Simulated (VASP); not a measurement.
Input of a VASP 6.6.1 run:

The input INCAR:

```
SYSTEM = PbF2
PREC = Accurate
ENCUT = 600
EDIFF = 1E-6
ISMEAR = 1
SIGMA = 0.02
LREAL = .FALSE.
LASPH = .TRUE.
NELM = 120
ALGO = Normal
ISIF = 2
LWAVE = .FALSE.
LCHARG = .TRUE.
GGA = PE
LELF = .TRUE.
LVHAR = .TRUE.
NBANDS = 21
GGA_COMPAT = .FALSE.
```

KPOINTS

```
Automatic mesh
0
G
  5 5 6
  0 0 0
```

Contents of POSCAR:

```
PbF2
1.0
    4.1075977124      0.0000000000      0.0000000000
   -2.0537988562      3.5572839674      0.0000000000
    0.0000000000      0.0000000000      3.1343243009
Pb F
1 2
Direct
    0.0000000000      0.0000000000      0.0000000000
    0.3333333333      0.6666666667      0.5000000000
    0.6666666667      0.3333333333      0.5000000000
```

Potentials or basis: VASP PAW PBE potentials, release 64 (Pb_d, F).

Launch:

```bash
$ cat potpaw_PBE.64/Pb_d/POTCAR potpaw_PBE.64/F/POTCAR > POTCAR
$ mpirun -np 1 vasp_std > vasp.out
```

Problem. What does it give for the pressure?

Solution. -1.3 GPa.

Problem. Predict the band gap on the k mesh.

Solution. 0.76 eV (least direct gap 1.08 eV).

Stress tensor (GPa, compression positive):
```
-1.36  0.00  0.00
 0.00 -1.36  0.00
 0.00  0.00 -1.12
```

Caveat: spin-orbit coupling is left out, which moves the levels of the heavy elements. A k mesh can miss the band edges.

The PBE single point behind this (3 atoms in its input) needed 20 s of wall time on one MPI rank of Intel Xeon (Emerald Rapids). The host was shared, so the time is rough.
